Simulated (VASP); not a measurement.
# TiHg (P4/mmm) in VASP: notebook

Runs on TiHg. Level: LDA. Tasks: electric field gradients.

Everything below comes from runs of VASP 6.6.1. Logs are shortened: lines on timing, memory, paths and dates and some standing lists are left out, and cuts for length are marked.

## Step 1: The cell of the first run

Symmetry: P4/mmm, No. 123, tetragonal system. Conventional cell: a = 3.039 Å, b = 3.039 Å, c = 4.041 Å, α = 90.00°, β = 90.00°, γ = 90.00°. Within 4.1 Å of Ti (site symmetry 4/mmm) lie 8 Hg at 2.95 Å and 6 Ti at 3.04 to 4.04 Å. Hg (site symmetry 4/mmm) has 8 Ti at 2.95 Å and 6 Hg at 3.04 to 4.04 Å within 4.1 Å.

## Step 2: Electric field gradients, LDA (equal xx and yy strain of +1 %)

Contents of INCAR:

```
SYSTEM = TiHg
  PREC = Accurate
  ENCUT = 400
  EDIFF = 1E-8
  ISMEAR = -1
  SIGMA = 0.08
  LREAL = .False.
  LASPH = .True.
  NELM = 120
  ALGO = Normal
  ISIF = 2
  LWAVE = .False.
  LCHARG = .False.
  GGA = CA
  LEFG = .True.
  NBANDS = 19
  GGA_COMPAT = .False.
```

Contents of KPOINTS:

```
Automatic mesh
0
Gamma
  14 14 10
  0 0 0
```

Contents of POSCAR:

```
TiHg
1.0
    3.0390900000      0.0000000000      0.0000000000
    0.0000000000      3.0390900000      0.0000000000
    0.0000000000      0.0000000000      4.0410000000
Ti Hg
1 1
Direct
    0.5000000000      0.5000000000      0.5000000000
    0.0000000000      0.0000000000      0.0000000000
```

Potentials or basis: VASP PAW LDA potentials, release 64 (Ti_sv, Hg).

On the command line:

```bash
cat potpaw_LDA.64/Ti_sv/POTCAR potpaw_LDA.64/Hg/POTCAR > POTCAR
mpirun -np 1 vasp_std > vasp.out
```

OUTCAR:

```text
SYSTEM = TiHg
   PREC = Accurate
   ENCUT = 400
   EDIFF = 1E-8
   ISMEAR = -1
   LREAL = .False.
   LASPH = .True.
   NELM = 120
   ISIF = 2
   GGA = CA

 ion  position               nearest neighbor table
   1  0.500  0.500  0.500-   2 2.95   2 2.95   2 2.95   2 2.95   2 2.95   2 2.95   2 2.95   2 2.95

   2  0.000  0.000  0.000-   1 2.95   1 2.95   1 2.95   1 2.95   1 2.95   1 2.95   1 2.95   1 2.95

  LATTYP: Found a simple tetragonal cell.
 ALAT       =     3.0390900000
 C/A-ratio  =     1.3296743433

  Lattice vectors:

 A1 = (   3.0390900000,   0.0000000000,   0.0000000000)
 A2 = (   0.0000000000,   3.0390900000,   0.0000000000)
 A3 = (   0.0000000000,   0.0000000000,   4.0410000000)

Analysis of symmetry for initial positions (statically):
=====================================================================
 Subroutine PRICEL returns:
 Original cell was already a primitive cell.

 Routine SETGRP: Setting up the symmetry group for a
 simple tetragonal supercell.

 Subroutine GETGRP returns: Found 16 space group operations
 (whereof 16 operations were pure point group operations)
 out of a pool of 16 trial point group operations.

The static configuration has the point symmetry D_4h.

Analysis of symmetry for dynamics (positions and initial velocities):
=====================================================================
 Subroutine PRICEL returns:
 Original cell was already a primitive cell.

 Routine SETGRP: Setting up the symmetry group for a
 simple tetragonal supercell.

 Subroutine GETGRP returns: Found 16 space group operations
 (whereof 16 operations were pure point group operations)
 out of a pool of 16 trial point group operations.

The dynamic configuration has the point symmetry D_4h.

 Subroutine INISYM returns: Found 16 space group operations
 (whereof 16 operations are pure point group operations),
 and found     1 'primitive' translations

----------------------------------------------------------------------------------------

                                     Primitive cell

  volume of cell :      37.3230

  direct lattice vectors                    reciprocal lattice vectors
[... 122 lines left out ...]
 NGX is ok and might be reduce to    20

 number of electron      23.9999989 magnetization

 Free energy of the ion-electron system (eV)
  ---------------------------------------------------
  ext. energy  EPLUGINS =         0.00000000
  ---------------------------------------------------
  free energy    TOTEN  =        -9.80036670 eV

  energy without entropy =       -9.74141801  energy(sigma->0) =       -9.77089235

 E-fermi :   6.0293     XC(G=0): -11.9690

 val. band max:        6.0197378030   @ k =   0.4286   0.0714   0.5000
 cond. band min:       6.0299611097   @ k =   0.2143   0.0000   0.0000
 fundamental gap:      0.0102233067
 Fermi energy:         6.0292559208

 k-point     1 :       0.0000    0.0000    0.0000
  band No.  band energies     occupation
      1     -50.3823      2.00000
      2     -27.1533      2.00000
      3     -26.8346      2.00000
      4     -26.8346      2.00000
      5      -3.2006      2.00000
      6      -2.4169      2.00000
[... 505 lines left out ...]
      6      -1.6385      2.00000
[... 11 lines left out ...]
     18      13.1726      0.00000
     19      14.9634      0.00000

 [... further k-points ...]

------------------------ aborting loop because EDIFF is reached ----------------------------------------

  FORCE on cell =-STRESS in cart. coord.  units (eV):
  Direction    XX          YY          ZZ          XY          YZ          ZX
  --------------------------------------------------------------------------------------
  -------------------------------------------------------------------------------------
  Total       -1.9291943     -1.9291943     -1.7176167      0.0000000     -0.0000000      0.0000000
  in kB      -82.8153016    -82.8153016    -73.7328232      0.0000000     -0.0000000      0.0000000
  external PRESSURE =     -79.7878088 kB  Pullay stress =       0.0000000 kB

 VOLUME and BASIS-vectors are now :
 -----------------------------------------------------------------------------
  energy-cutoff  :      400.00
  volume of cell :       37.32
      direct lattice vectors                 reciprocal lattice vectors
     3.039090000  0.000000000  0.000000000     0.329045866  0.000000000  0.000000000
     0.000000000  3.039090000  0.000000000     0.000000000  0.329045866  0.000000000
     0.000000000  0.000000000  4.041000000     0.000000000  0.000000000  0.247463499

 POSITION                                       TOTAL-FORCE (eV/Angst)
 -----------------------------------------------------------------------------------
      1.51954      1.51954      2.02050         0.000000      0.000000      0.000000
      0.00000      0.00000      0.00000         0.000000      0.000000      0.000000
 -----------------------------------------------------------------------------------
    total drift:                               -0.000000      0.000000      0.000000

  FREE ENERGIE OF THE ION-ELECTRON SYSTEM (eV)
  ---------------------------------------------------
  free  energy   TOTEN  =        -9.8003666956 eV

  energy  without entropy=       -9.7414180053  energy(sigma->0) =       -9.77089235

 Electric field gradients (V/A^2)
---------------------------------------------------------------------
 ion       V_xx      V_yy      V_zz      V_xy      V_xz      V_yz
---------------------------------------------------------------------
   1     -12.486   -12.486    24.972     0.000     0.000     0.000
   2      99.950    99.950  -199.900     0.000     0.000     0.000
---------------------------------------------------------------------

 Electric field gradients after diagonalization (V/A^2)
 (convention: |V_zz| > |V_xx| > |V_yy|)
----------------------------------------------------------------------
 ion       V_xx      V_yy      V_zz     asymmetry (V_yy - V_xx)/ V_zz
----------------------------------------------------------------------
   1     -12.486   -12.486    24.972       0.000
   2      99.950    99.950  -199.900       0.000
----------------------------------------------------------------------

           NMR quadrupolar parameters

 Cq : quadrupolar parameter    Cq=e*Q*V_zz/h
 eta: asymmetry parameters     (V_yy - V_xx)/ V_zz
 Q  : nuclear electric quadrupole moment in mb (millibarn)
----------------------------------------------------------------------
 ion       Cq(MHz)       eta       Q (mb)
----------------------------------------------------------------------
   1       0.060       0.000       1.000
   2      -0.483       0.000       1.000
----------------------------------------------------------------------
```

stdout:

```text
POSCAR found type information on POSCAR TiHg
 POSCAR found :  2 types and       2 ions
 scaLAPACK will be used
 LDA part: xc-table for (Slater(with rela. corr.)+CA(PZ))
 , standard interpolation
 POSCAR, INCAR and KPOINTS ok, starting setup
 FFT: planning ... GRIDC
 FFT: planning ... GRID_SOFT
 FFT: planning ... GRID
 WAVECAR not read
 entering main loop
ion   1

ion   2
```

Run time: 69 s. Hardware: 1 thread of Intel Xeon 8481C, shared host; peak memory 0.21 GiB.

Results:

| Item | Value |
| --- | --- |
| Free energy | -9.8004 eV |
| Pressure | -8.0 GPa |
| Band gap on the k mesh | zero (bands 12 and 13 overlap by 1.05 eV) |
| Largest electric field gradient by atom | Ti +25.0; Hg -199.9 V/Å² |

Electric field gradients, principal values (V/Å²):
```csv
atom,least,middle,greatest (by size)
1 Ti,-12.486,-12.486,24.972
2 Hg,99.950,99.950,-199.900
```

Caveat: the cell differs from its parent crystal (equal xx and yy strain of +1 %); the cell stands under tension; without QUAD_EFG the Cq values of the log hold for a quadrupole moment of 1 mb, not for the nuclei; spin-orbit coupling is left out, which moves the levels of the heavy elements.

## Step 3: Electric field gradients, LDA (equal xx and yy strain of +2 %)

Contents of INCAR:

```
SYSTEM = TiHg
PREC = Accurate ; ENCUT = 400
EDIFF = 1E-8 ; ISMEAR = -1
SIGMA = 0.08 ; LREAL = .False.
LASPH = .True. ; NELM = 120
ALGO = Normal ; ISIF = 2
LWAVE = .False. ; LCHARG = .False.
GGA = CA ; LEFG = .True.
NBANDS = 19 ; GGA_COMPAT = .False.
```

KPOINTS is that of step 2.

Contents of POSCAR:

```
TiHg
1.0
    3.0691800000      0.0000000000      0.0000000000
    0.0000000000      3.0691800000      0.0000000000
    0.0000000000      0.0000000000      4.0410000000
Ti Hg
1 1
Direct
    0.5000000000      0.5000000000      0.5000000000
    0.0000000000      0.0000000000      0.0000000000
```

Potentials or basis: VASP PAW LDA potentials, release 64 (Ti_sv, Hg).

On the command line:

```bash
cat potpaw_LDA.64/Ti_sv/POTCAR potpaw_LDA.64/Hg/POTCAR > POTCAR
mpirun -np 1 vasp_std > vasp.out
```

OUTCAR:

```text
SYSTEM = TiHg
   PREC = Accurate
   ENCUT = 400
   EDIFF = 1E-8
   ISMEAR = -1
   LREAL = .False.
   LASPH = .True.
   NELM = 120
   ISIF = 2
   GGA = CA

 ion  position               nearest neighbor table
   1  0.500  0.500  0.500-   2 2.97   2 2.97   2 2.97   2 2.97   2 2.97   2 2.97   2 2.97   2 2.97

   2  0.000  0.000  0.000-   1 2.97   1 2.97   1 2.97   1 2.97   1 2.97   1 2.97   1 2.97   1 2.97

  LATTYP: Found a simple tetragonal cell.
 ALAT       =     3.0691800000
 C/A-ratio  =     1.3166383203

  Lattice vectors:

 A1 = (   3.0691800000,   0.0000000000,   0.0000000000)
 A2 = (   0.0000000000,   3.0691800000,   0.0000000000)
 A3 = (   0.0000000000,   0.0000000000,   4.0410000000)

Analysis of symmetry for initial positions (statically):
=====================================================================
 Subroutine PRICEL returns:
 Original cell was already a primitive cell.

 Routine SETGRP: Setting up the symmetry group for a
 simple tetragonal supercell.

 Subroutine GETGRP returns: Found 16 space group operations
 (whereof 16 operations were pure point group operations)
 out of a pool of 16 trial point group operations.

The static configuration has the point symmetry D_4h.

Analysis of symmetry for dynamics (positions and initial velocities):
=====================================================================
 Subroutine PRICEL returns:
 Original cell was already a primitive cell.

 Routine SETGRP: Setting up the symmetry group for a
 simple tetragonal supercell.

 Subroutine GETGRP returns: Found 16 space group operations
 (whereof 16 operations were pure point group operations)
 out of a pool of 16 trial point group operations.

The dynamic configuration has the point symmetry D_4h.

 Subroutine INISYM returns: Found 16 space group operations
 (whereof 16 operations are pure point group operations),
 and found     1 'primitive' translations

----------------------------------------------------------------------------------------

                                     Primitive cell

  volume of cell :      38.0657

  direct lattice vectors                    reciprocal lattice vectors
     3.069180000  0.000000000  0.000000000     0.325819926  0.000000000  0.000000000
     0.000000000  3.069180000  0.000000000     0.000000000  0.325819926  0.000000000
     0.000000000  0.000000000  4.041000000     0.000000000  0.000000000  0.247463499

  length of vectors
     3.069180000  3.069180000  4.041000000     0.325819926  0.325819926  0.247463499

  position of ions in fractional coordinates (direct lattice)
     0.500000000  0.500000000  0.500000000
     0.000000000  0.000000000  0.000000000

  ion indices of the primitive-cell ions
   primitive index   ion index
                 1           1
                 2           2

----------------------------------------------------------------------------------------

 KPOINTS: Automatic mesh

Automatic generation of k-mesh.
 Grid dimensions read from file:
 generate k-points for:   14   14   10
[... 70 lines left out ...]
   ISIF   =      2    stress and relaxation
   ISYM   =      2    0-nonsym 1-usesym 2-fastsym
   POTIM  = 0.5000    time-step for ionic-motion
   TEBEG  =    0.0;   TEEND  =   0.0 temperature during run
   PSTRESS=    0.0 pullay stress
   NELECT =      24.0000    total number of electrons
   NUPDOWN=      -1.0000    fix difference up-down
   EMIN   =  10.00;   EMAX   =-10.00  energy-range for DOS
   EFERMI =   0.00;   METHOD = LEGACY
   ISMEAR =    -1;   SIGMA  =   0.08  broadening in eV -4-tet -1-fermi 0-gaus
   EFERMI_NEDOS =   21; number of points for ismear=-14 and -15
   IALGO  =     38    algorithm
   IMIX   =      4    mixing-type and parameters
     AMIX     =   0.40;   BMIX     =  1.00
     AMIX_MAG =   1.60;   BMIX_MAG =  1.00
  volume/ion in A,a.u.               =      19.03       128.44
  Fermi-wavevector in a.u.,A,eV,Ry     =   1.403785  2.652770 26.811824  1.970613
  Thomas-Fermi vector in A             =   2.526412
   LORBIT       =      0    0 simple, 1 ext, 2 COOP (PROOUT), +10 PAW based schemes
   GGA     = CA    functional components
   LHFCALC =     F    Hartree Fock is set to
   AEXX    =    0.0000 exact exchange contribution
   IVDW    =     0    specifies the selected vdW correction
   LEPSILON=     F    determine dielectric tensor
   LRPA    =     F    only Hartree local field effects (RPA)
 non-spin polarized calculation
  energy-cutoff  :      400.00
  volume of cell :       38.07
 maximum number of plane-waves:       704
   NGX = 11   NGY = 11   NGZ = 13

 number of electron      23.9999990 magnetization

 Free energy of the ion-electron system (eV)
  ---------------------------------------------------
  ext. energy  EPLUGINS =         0.00000000
  ---------------------------------------------------
  free energy    TOTEN  =        -9.75929951 eV

  energy without entropy =       -9.69842679  energy(sigma->0) =       -9.72886315

 E-fermi :   5.8346     XC(G=0): -11.8668

 val. band max:        5.8339336041   @ k =   0.2857   0.1429   0.0000
 cond. band min:       5.8372440281   @ k =   0.3571   0.0714   0.3000
 fundamental gap:      0.0033104241
 Fermi energy:         5.8346446890

 k-point     1 :       0.0000    0.0000    0.0000
  band No.  band energies     occupation
      1     -50.6178      2.00000
      2     -27.3806      2.00000
      3     -27.0813      2.00000
      4     -27.0813      2.00000
      5      -3.2467      2.00000
      6      -2.4889      2.00000
[... 505 lines left out ...]
      6      -1.7505      2.00000
[... 11 lines left out ...]
     18      12.9094      0.00000
     19      14.6608      0.00000

 [... further k-points ...]

------------------------ aborting loop because EDIFF is reached ----------------------------------------

  FORCE on cell =-STRESS in cart. coord.  units (eV):
  Direction    XX          YY          ZZ          XY          YZ          ZX
  --------------------------------------------------------------------------------------
  -------------------------------------------------------------------------------------
  Total       -2.3962746     -2.3962746     -2.1342831      0.0000000      0.0000000      0.0000000
  in kB     -100.8587541   -100.8587541    -89.8315798      0.0000000      0.0000000      0.0000000
  external PRESSURE =     -97.1830293 kB  Pullay stress =       0.0000000 kB

 VOLUME and BASIS-vectors are now :
 -----------------------------------------------------------------------------
  energy-cutoff  :      400.00
  volume of cell :       38.07
      direct lattice vectors                 reciprocal lattice vectors
     3.069180000  0.000000000  0.000000000     0.325819926  0.000000000  0.000000000
     0.000000000  3.069180000  0.000000000     0.000000000  0.325819926  0.000000000
     0.000000000  0.000000000  4.041000000     0.000000000  0.000000000  0.247463499

 POSITION                                       TOTAL-FORCE (eV/Angst)
 -----------------------------------------------------------------------------------
      1.53459      1.53459      2.02050         0.000000      0.000000      0.000000
      0.00000      0.00000      0.00000         0.000000      0.000000      0.000000
 -----------------------------------------------------------------------------------
    total drift:                               -0.000000      0.000000      0.000000

  FREE ENERGIE OF THE ION-ELECTRON SYSTEM (eV)
  ---------------------------------------------------
  free  energy   TOTEN  =        -9.7592995105 eV

  energy  without entropy=       -9.6984267879  energy(sigma->0) =       -9.72886315

 Electric field gradients (V/A^2)
---------------------------------------------------------------------
 ion       V_xx      V_yy      V_zz      V_xy      V_xz      V_yz
---------------------------------------------------------------------
   1     -12.385   -12.385    24.769     0.000     0.000     0.000
   2      95.435    95.435  -190.871     0.000     0.000     0.000
---------------------------------------------------------------------

 Electric field gradients after diagonalization (V/A^2)
 (convention: |V_zz| > |V_xx| > |V_yy|)
----------------------------------------------------------------------
 ion       V_xx      V_yy      V_zz     asymmetry (V_yy - V_xx)/ V_zz
----------------------------------------------------------------------
   1     -12.385   -12.385    24.769       0.000
   2      95.435    95.435  -190.871       0.000
----------------------------------------------------------------------

           NMR quadrupolar parameters

 Cq : quadrupolar parameter    Cq=e*Q*V_zz/h
 eta: asymmetry parameters     (V_yy - V_xx)/ V_zz
 Q  : nuclear electric quadrupole moment in mb (millibarn)
----------------------------------------------------------------------
 ion       Cq(MHz)       eta       Q (mb)
----------------------------------------------------------------------
   1       0.060       0.000       1.000
   2      -0.462       0.000       1.000
----------------------------------------------------------------------
```

OSZICAR:

```text
N       E                     dE             d eps       ncg     rms          rms(c)
DAV:   1     0.208876736528E+03    0.20888E+03   -0.11179E+04  8280   0.120E+03
DAV:   2     0.352234345916E+01   -0.20535E+03   -0.20011E+03  8325   0.360E+02
DAV:   3    -0.107097979780E+02   -0.14232E+02   -0.14063E+02 13801   0.882E+01
DAV:   4    -0.111243180592E+02   -0.41452E+00   -0.41196E+00  9457   0.122E+01
DAV:   5    -0.111338291298E+02   -0.95111E-02   -0.95092E-02  9698   0.166E+00    0.946E+00
DAV:   6    -0.990595303043E+01    0.12279E+01   -0.51197E+00  8766   0.208E+01    0.326E+00
DAV:   7    -0.979307608788E+01    0.11288E+00   -0.77576E-01  9165   0.831E+00    0.341E+00
DAV:   8    -0.976365732037E+01    0.29419E-01   -0.92209E-02  9180   0.252E+00    0.150E+00
DAV:   9    -0.975929954754E+01    0.43578E-02   -0.99975E-03  9288   0.114E+00    0.143E-01
DAV:  10    -0.975930611557E+01   -0.65680E-05   -0.78420E-04 11290   0.215E-01    0.691E-02
DAV:  11    -0.975930069741E+01    0.54182E-05   -0.19080E-04  9203   0.116E-01    0.152E-02
DAV:  12    -0.975930013506E+01    0.56235E-06   -0.21409E-05  9358   0.453E-02    0.697E-03
DAV:  13    -0.975929952143E+01    0.61363E-06   -0.29242E-06  9433   0.164E-02    0.160E-03
DAV:  14    -0.975929951369E+01    0.77421E-08   -0.12526E-07 10968   0.290E-03    0.823E-04
DAV:  15    -0.975929951052E+01    0.31696E-08   -0.10404E-08  6875   0.103E-03
   1 F= -.97592995E+01 E0= -.97288631E+01  d E =-.608727E-01
```

stdout:

```text
POSCAR found type information on POSCAR TiHg
 POSCAR found :  2 types and       2 ions
 scaLAPACK will be used
 LDA part: xc-table for (Slater(with rela. corr.)+CA(PZ))
 , standard interpolation
 POSCAR, INCAR and KPOINTS ok, starting setup
 FFT: planning ... GRIDC
 FFT: planning ... GRID_SOFT
 FFT: planning ... GRID
 WAVECAR not read
 entering main loop
ion   1

ion   2
```

Run time: 75 s. Hardware: 1 thread of Intel Xeon 8481C, shared host; peak memory 0.21 GiB.

What came out:

| Property | Result |
| --- | --- |
| Free energy | -9.7593 eV |
| Pressure | -9.7 GPa |
| Band gap on the k mesh | zero (bands 12 and 13 overlap by 0.99 eV) |
| Largest electric field gradient by atom | Ti +24.8; Hg -190.9 V/Å² |

Electric field gradients, principal values (V/Å²):
```
atom    least   middle  greatest (by size)
1 Ti  -12.385  -12.385              24.769
2 Hg   95.435   95.435            -190.871
```

Caveat: the cell differs from its parent crystal (equal xx and yy strain of +2 %); the cell stands under tension; without QUAD_EFG the Cq values of the log hold for a quadrupole moment of 1 mb, not for the nuclei; spin-orbit coupling is left out, which moves the levels of the heavy elements.

[end of part 1 of 2]
